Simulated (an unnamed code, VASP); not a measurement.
# Two plane-wave programs on Se

```
Se
1.0
     3.94867    0.00000    0.00000
    -1.97433    3.41965    0.00000
     0.00000    0.00000    5.11802
Se
3
Direct
  0.25535 0.00000 0.33333
  0.00000 0.25535 0.66667
  0.74465 0.74465 0.00000
```

Alike in both runs: task relaxation of cell and atoms; functional LDA; k mesh 12 × 12 × 8; no spin polarisation.

```csv
,VASP,unnamed code
version,VASP 6.6.1,unnamed code
potentials or method,"VASP PAW LDA potentials, release 64 (Se)","scalar-relativistic, plane waves, PAW"
plane-wave cutoff (eV),600,420
occupations,"gaussian, width 0.01 eV",fixed
valence electrons in the cell,18,48
```

|  | VASP | unnamed code | unnamed code less VASP |
| --- | --- | --- | --- |
| gap on the k mesh at the Fermi level, each at its own relaxed structure (eV) | 0.26 | 0.28 | +0.020 |
| relaxed volume (Å³/atom) | 23.03 | 23.01 | -0.012 |
| relaxed length of the cell vector where the two differ most in proportion (Å) | 5.127 | 5.120 | -0.0070 |

LDA's correlation is that of Perdew and Zunger in VASP and of Perdew and Wang (1992) in the unnamed code. VASP's potentials hold 18 valence electrons a cell and the unnamed code's 48, so a difference there can come from the potentials and not from the codes.

Cost of the runs:

- unnamed code: 62 s of wall time on 4 threads of an Intel Xeon at 2.5 GHz (Skylake/Cascade Lake), started by `dft run input.yaml --threads 4 --pin off --max-ram 10240MiB --backend cpu --events-out ev --progress --plain --runs-dir out`.

Each time is that of a single run on a shared host, so it is rough. The unnamed code's time covers its whole relaxation, of 6 steps. The unnamed code was a development build.
